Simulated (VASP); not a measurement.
A run of VASP 6.6.1 is set up as follows.

Contents of INCAR:

```
SYSTEM = C
PREC = Accurate
ENCUT = 600
EDIFF = 1E-6
ISMEAR = 0
SIGMA = 0.1
LREAL = .FALSE.
LASPH = .TRUE.
NELM = 120
ALGO = Normal
ISIF = 2
LWAVE = .FALSE.
LCHARG = .FALSE.
GGA = CA
NBANDS = 11
GGA_COMPAT = .FALSE.
```

Contents of KPOINTS:

```
regular mesh
0
G
  10 10 10
  0 0 0
```

The input POSCAR:

```
C
1.0
    0.0000000000      1.7660495860      1.7660495860
    1.7660495860      0.0000000000      1.7660495860
    1.7660495860      1.7660495860      0.0000000000
C
2
Direct
    0.0000000000      0.0000000000      0.0000000000
    0.2500000000      0.2500000000      0.2500000000
```

Potentials or basis: VASP PAW LDA potentials, release 64 (C).

Command:

```sh
$ cat potpaw_LDA.64/C/POTCAR > POTCAR
$ mpirun -np 1 vasp_std > vasp.out
```

(1) Estimate the pressure.

(2) Predict the band gap on the k mesh.

Results:

(1) 0.7 GPa.

(2) 4.20 eV (least direct gap 5.63 eV).

Timing: the LDA single point behind this (2 atoms in its input) took 4.1 s (wall time) on one MPI rank of Intel Xeon (Emerald Rapids). The host was shared, so the time is rough.
